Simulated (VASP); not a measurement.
# In2GaN (P6/mmm) in VASP: further runs

In2GaN is run at these levels: PBE; tasks: single point.

All numbers are computed with VASP 6.6.1; they aren't measurements. Logs are shortened: lines on timing, memory, paths and dates and some standing lists are left out, and cuts for length are marked.

### Step 1. The cell of the first run

It takes space group P6/mmm (No. 191, hexagonal). Conventional cell: a = 5.645 Å, b = 5.645 Å, c = 3.493 Å, α = 90.00°, β = 90.00°, γ = 120.00°. Within 4.3 Å of In (site symmetry -6m2) lie 3 N at 3.26 Å and 5 In at 3.26 to 3.49 Å and 6 Ga at 3.70 Å. Within 2.3 Å of Ga (site symmetry 6/mmm) lie 2 N at 1.75 Å. Within 2.3 Å of N (site symmetry 6/mmm) lie 2 Ga at 1.75 Å.

The cell was generated, and may not be a known phase.

### Step 2. Single point, PBE

INCAR reads:

```
SYSTEM = In2GaN
PREC = Accurate ; ENCUT = 600
EDIFF = 1E-6 ; ISMEAR = 0
SIGMA = 0.1 ; LREAL = .False.
LASPH = .True. ; NELM = 120
ALGO = Normal ; ISIF = 2
LWAVE = .False. ; LCHARG = .True.
GGA = PE ; LELF = .True.
LVHAR = .True. ; NBANDS = 30
GGA_COMPAT = .False.
```

KPOINTS reads:

```
Automatic mesh
0
Gamma
  12 12 14
  0 0 0
```

POSCAR reads:

```
In2GaN
1.0
    5.6447273184      0.0000000000      0.0000000000
   -2.8223636592      4.8884772552      0.0000000000
    0.0000000000      0.0000000000      3.4931790471
In Ga N
2 1 1
Direct
    0.3333333333      0.6666666667      0.0000000000
    0.6666666667      0.3333333333      0.0000000000
    0.0000000000      0.0000000000      0.5000000000
    0.0000000000      0.0000000000      0.0000000000
```

Potentials or basis: VASP PAW PBE potentials, release 64 (In_d, Ga_d, N).

Launch:

```sh
> cat potpaw_PBE.64/In_d/POTCAR potpaw_PBE.64/Ga_d/POTCAR potpaw_PBE.64/N/POTCAR > POTCAR
> mpirun -np 1 vasp_std > vasp.out
```

OUTCAR:

```text
SYSTEM = In2GaN
   PREC = Accurate
   ENCUT = 600
   EDIFF = 1E-6
   ISMEAR = 0
   LREAL = .False.
   LASPH = .True.
   NELM = 120
   ISIF = 2
   GGA = PE

 ion  position               nearest neighbor table
   1  0.333  0.667  0.000-   2 3.26   2 3.26   2 3.26
   2  0.667  0.333  0.000-   1 3.26   1 3.26   1 3.26
   3  0.000  0.000  0.500-   4 1.75   4 1.75
   4  0.000  0.000  0.000-   3 1.75   3 1.75

  LATTYP: Found a hexagonal cell.
 ALAT       =     5.6447273184
 C/A-ratio  =     0.6188392902

  Lattice vectors:

 A1 = (   5.6447273184,   0.0000000000,   0.0000000000)
 A2 = (  -2.8223636592,   4.8884772552,   0.0000000000)
 A3 = (   0.0000000000,   0.0000000000,   3.4931790471)

Analysis of symmetry for initial positions (statically):
=====================================================================
 Subroutine PRICEL returns:
 Original cell was already a primitive cell.

 Routine SETGRP: Setting up the symmetry group for a
 hexagonal supercell.

 Subroutine GETGRP returns: Found 24 space group operations
 (whereof 24 operations were pure point group operations)
 out of a pool of 24 trial point group operations.

The static configuration has the point symmetry D_6h.

Analysis of symmetry for dynamics (positions and initial velocities):
=====================================================================
 Subroutine PRICEL returns:
 Original cell was already a primitive cell.

 Routine SETGRP: Setting up the symmetry group for a
 hexagonal supercell.

 Subroutine GETGRP returns: Found 24 space group operations
 (whereof 24 operations were pure point group operations)
 out of a pool of 24 trial point group operations.

The dynamic configuration has the point symmetry D_6h.

 Subroutine INISYM returns: Found 24 space group operations
 (whereof 24 operations are pure point group operations),
 and found     1 'primitive' translations

----------------------------------------------------------------------------------------

                                     Primitive cell

  volume of cell :      96.3912

  direct lattice vectors                    reciprocal lattice vectors
     5.644727318  0.000000000  0.000000000     0.177156476  0.102281339  0.000000000
    -2.822363659  4.888477255  0.000000000     0.000000000  0.204562678  0.000000000
[... 73 lines left out ...]
   total plane-waves  NPLWV =  64512
   dimension x,y,z NGX =    48 NGY =   48 NGZ =   28
   dimension x,y,z NGXF=    96 NGYF=   96 NGZF=   56
   ions per type =               2   1   1
   NGX,Y,Z   is equivalent  to a cutoff of  14.14, 14.14, 13.33 a.u.
   NGXF,Y,Z  is equivalent  to a cutoff of  28.27, 28.27, 26.65 a.u.
 SYSTEM =  In2GaN
   PREC   = accura    normal or accurate (medium, high low for compatibility)
   ISTART =      0    job   : 0-new  1-cont  2-samecut
   ICHARG =      2    charge: 1-file 2-atom 10-const
   ISPIN  =      1    spin polarized calculation?
   LNONCOLLINEAR =      F non collinear calculations
   LSORBIT =      F    spin-orbit coupling
   LASPH  =      T    aspherical Exc in radial PAW
   ENCUT  =  600.0 eV  44.10 Ry    6.64 a.u.  11.27 11.27  6.98*2*pi/ulx,y,z
   NELM   =    120;   NELMIN=  2; NELMDL= -5     # of ELM steps
   EDIFF  = 0.1E-05   stopping-criterion for ELM
   LREAL  =      F    real-space projection
[... 7 lines left out ...]
   TEBEG  =    0.0;   TEEND  =   0.0 temperature during run
   PSTRESS=    0.0 pullay stress
   NELECT =      44.0000    total number of electrons
   NUPDOWN=      -1.0000    fix difference up-down
   EMIN   =  10.00;   EMAX   =-10.00  energy-range for DOS
   EFERMI =   0.00;   METHOD = LEGACY
   ISMEAR =     0;   SIGMA  =   0.10  broadening in eV -4-tet -1-fermi 0-gaus
   EFERMI_NEDOS =   21; number of points for ismear=-14 and -15
   IALGO  =     38    algorithm
   IMIX   =      4    mixing-type and parameters
     AMIX     =   0.40;   BMIX     =  1.00
     AMIX_MAG =   1.60;   BMIX_MAG =  1.00
  volume/ion in A,a.u.               =      24.10       162.62
  Fermi-wavevector in a.u.,A,eV,Ry     =   1.260511  2.382020 21.618128  1.588888
  Thomas-Fermi vector in A             =   2.394017
   LORBIT       =      0    0 simple, 1 ext, 2 COOP (PROOUT), +10 PAW based schemes
   GGA     = PE    functional components
   LHFCALC =     F    Hartree Fock is set to
   AEXX    =    0.0000 exact exchange contribution
   IVDW    =     0    specifies the selected vdW correction
   LEPSILON=     F    determine dielectric tensor
   LRPA    =     F    only Hartree local field effects (RPA)
 non-spin polarized calculation
 Gauss-broadening in eV      SIGMA  =   0.10
  energy-cutoff  :      600.00
  volume of cell :       96.39
 maximum number of plane-waves:      3255
 NGX is ok and might be reduce to    48
   NGX = 23   NGY = 23   NGZ = 13

 number of electron      44.0000025 magnetization

 Free energy of the ion-electron system (eV)
  ---------------------------------------------------
  ext. energy  EPLUGINS =         0.00000000
  ---------------------------------------------------
  free energy    TOTEN  =       -14.26618584 eV

  energy without entropy =      -14.25662085  energy(sigma->0) =      -14.26140334

 E-fermi :   5.0971     XC(G=0):  -9.5095

 val. band max:        5.0956138620   @ k =   0.3333   0.1667   0.2857
 cond. band min:       5.1031522789   @ k =   0.4167   0.0000   0.4286
 fundamental gap:      0.0075384170
 Fermi energy:         5.0970884681

 k-point     1 :       0.0000    0.0000    0.0000
  band No.  band energies     occupation
      1     -12.6713      2.00000
      2     -10.7134      2.00000
      3     -10.7134      2.00000
      4     -10.5549      2.00000
      5     -10.5549      2.00000
      6      -9.6942      2.00000
[... 781 lines left out ...]
     29      11.3334      0.00000
     30      12.0103      0.00000

 [... further k-points ...]
[... 5 lines left out ...]
  --------------------------------------------------------------------------------------
  -------------------------------------------------------------------------------------
  Total       -0.0292035     -0.0292035     -0.2343281     -0.0000000     -0.0000000      0.0000000
  in kB       -0.4854098     -0.4854098     -3.8949106     -0.0000000     -0.0000000      0.0000000
  external PRESSURE =      -1.6219101 kB  Pullay stress =       0.0000000 kB

 VOLUME and BASIS-vectors are now :
 -----------------------------------------------------------------------------
  energy-cutoff  :      600.00
  volume of cell :       96.39
      direct lattice vectors                 reciprocal lattice vectors
     5.644727318  0.000000000  0.000000000     0.177156476  0.102281339  0.000000000
    -2.822363659  4.888477255  0.000000000     0.000000000  0.204562678  0.000000000
     0.000000000  0.000000000  3.493179047     0.000000000  0.000000000  0.286272185

 POSITION                                       TOTAL-FORCE (eV/Angst)
 -----------------------------------------------------------------------------------
     -0.00000      3.25898      0.00000        -0.000000     -0.000000      0.000000
      2.82236      1.62949      0.00000         0.000000      0.000000     -0.000000
      0.00000      0.00000      1.74659         0.000000     -0.000000      0.000000
      0.00000      0.00000      0.00000         0.000000     -0.000000      0.000000
 -----------------------------------------------------------------------------------
    total drift:                               -0.000000      0.000000      0.000000

  FREE ENERGIE OF THE ION-ELECTRON SYSTEM (eV)
  ---------------------------------------------------
  free  energy   TOTEN  =       -14.2661858435 eV

  energy  without entropy=      -14.2566208464  energy(sigma->0) =      -14.26140334
```

OSZICAR:

```text
N       E                     dE             d eps       ncg     rms          rms(c)
DAV:   1     0.403860361919E+03    0.40386E+03   -0.22982E+04  9182   0.229E+03
DAV:   2     0.421295005965E+02   -0.36173E+03   -0.34936E+03  9204   0.513E+02
DAV:   3    -0.146191490625E+02   -0.56749E+02   -0.55022E+02 11514   0.185E+02
DAV:   4    -0.177889978809E+02   -0.31698E+01   -0.31540E+01 10378   0.438E+01
DAV:   5    -0.179076704160E+02   -0.11867E+00   -0.11865E+00 12752   0.881E+00    0.105E+01
DAV:   6    -0.145865183432E+02    0.33212E+01   -0.25905E+01 13666   0.344E+01    0.646E+00
DAV:   7    -0.142871146069E+02    0.29940E+00   -0.35557E+00  9558   0.976E+00    0.248E+00
DAV:   8    -0.142798580074E+02    0.72566E-02   -0.45748E-01 10350   0.333E+00    0.919E-01
DAV:   9    -0.142682987428E+02    0.11559E-01   -0.38957E-02 13962   0.130E+00    0.551E-01
DAV:  10    -0.142663082781E+02    0.19905E-02   -0.14630E-02 11322   0.843E-01    0.101E-01
DAV:  11    -0.142661432583E+02    0.16502E-03   -0.18285E-03 10852   0.346E-01    0.462E-02
DAV:  12    -0.142661858717E+02   -0.42613E-04   -0.28322E-04 12022   0.968E-02    0.134E-02
DAV:  13    -0.142661864998E+02   -0.62814E-06   -0.17333E-05 11148   0.320E-02    0.747E-03
DAV:  14    -0.142661858435E+02    0.65632E-06   -0.69045E-06 10180   0.221E-02
   1 F= -.14266186E+02 E0= -.14261403E+02  d E =-.956500E-02
```

It took 11 min on 1 thread of Oxide Virtual Turin-like, shared host; peak memory 0.59 GiB.

Results:

| Quantity | Value |
| --- | --- |
| Free energy | -14.2662 eV |
| Pressure | -0.2 GPa |
| Band gap on the k mesh | zero (bands 22 and 23 overlap by 1.89 eV) |

Caveat: spin-orbit coupling is left out, which moves the levels of the heavy elements.

### Step 3. Single point, PBE, collinear spin, ferromagnetic start

This run uses another cell than the first one, of 23.42 Å³/atom.

INCAR reads:

```
PREC = Accurate
ENCUT = 600
EDIFF = 1E-6
ISMEAR = 0
SIGMA = 0.1
LREAL = False
LASPH = True
NELM = 200
ALGO = Normal
ISIF = 2
LWAVE = False
LCHARG = False
ISPIN = 2
MAGMOM = 0 0 0 1
LORBIT = 11
GGA = PE
NBANDS = 34
GGA_COMPAT = False
```

KPOINTS reads:

```
Automatic mesh
0
Gamma
  6 6 6
```

POSCAR reads:

```
In2GaN
1.0
    5.4889846422      0.0000000000      0.0000000000
   -2.7444923211      4.7536001411      0.0000000000
    0.0000000000      0.0000000000      3.5909144528
In Ga N
2 1 1
Direct
    0.3333333333      0.6666666667      0.0000000000
    0.6666666667      0.3333333333      0.0000000000
    0.0000000000      0.0000000000      0.5000000000
    0.0000000000      0.0000000000      0.0000000000
```

Potentials or basis: VASP PAW PBE potentials, release 64 (In_d, Ga_d, N).

Launch:

```sh
> cat potpaw_PBE.64/In_d/POTCAR potpaw_PBE.64/Ga_d/POTCAR potpaw_PBE.64/N/POTCAR > POTCAR
> mpirun -np 1 vasp_std > vasp.out
```

Run time: 4.1 min. Hardware: 1 thread of Oxide Virtual Turin-like, shared host; peak memory 0.37 GiB.

Results (log left out):

```yaml
Free_energy: -14.3014 eV
Pressure: -0.3 GPa
Band_gap_on_the_k_mesh: zero (filled and empty bands overlap)
Net_moment: 0.00 μB per cell
Valence_electrons_inside_the_program's_atomic_spheres: In 11.28; Ga 11.75; N 3.64
```

Stress tensor (GPa, compression positive):
```
-0.09  0.00  0.00
 0.00 -0.09  0.00
 0.00  0.00 -0.59
```

Levels at points of the mesh, in eV from the Fermi level:
Spin up:
```
           k point  band 19  band 20  band 21  band 22  band 23  band 24  band 25  band 26
(0.00, 0.00, 0.00)    -3.80    -3.80    -2.33    -0.62    -0.62    -0.03     3.56     3.56
(0.50, 0.00, 0.00)    -5.05    -4.38    -1.86    -0.95     0.66     2.79     4.74     4.79
(0.00, 0.00, 0.50)    -2.36    -2.36    -1.70    -0.18     1.04     1.04     1.54     1.54
(0.50, 0.00, 0.50)    -3.11    -2.81    -2.24    -0.78    -0.18     1.09     1.99     3.16
```
Spin down:
| k point | band 19 | band 20 | band 21 | band 22 | band 23 | band 24 | band 25 | band 26 |
| --- | --- | --- | --- | --- | --- | --- | --- | --- |
| (0.00, 0.00, 0.00) | -3.80 | -3.80 | -2.33 | -0.62 | -0.62 | -0.03 | 3.56 | 3.56 |
| (0.50, 0.00, 0.00) | -5.05 | -4.38 | -1.86 | -0.95 | 0.66 | 2.79 | 4.74 | 4.79 |
| (0.00, 0.00, 0.50) | -2.36 | -2.36 | -1.70 | -0.18 | 1.04 | 1.04 | 1.54 | 1.54 |
| (0.50, 0.00, 0.50) | -3.11 | -2.81 | -2.24 | -0.78 | -0.18 | 1.09 | 1.99 | 3.16 |

Caveat: spin-orbit coupling is left out, which moves the levels of the heavy elements.

The gap in the log of VASP goes by the Fermi energy; the results here count the filled bands.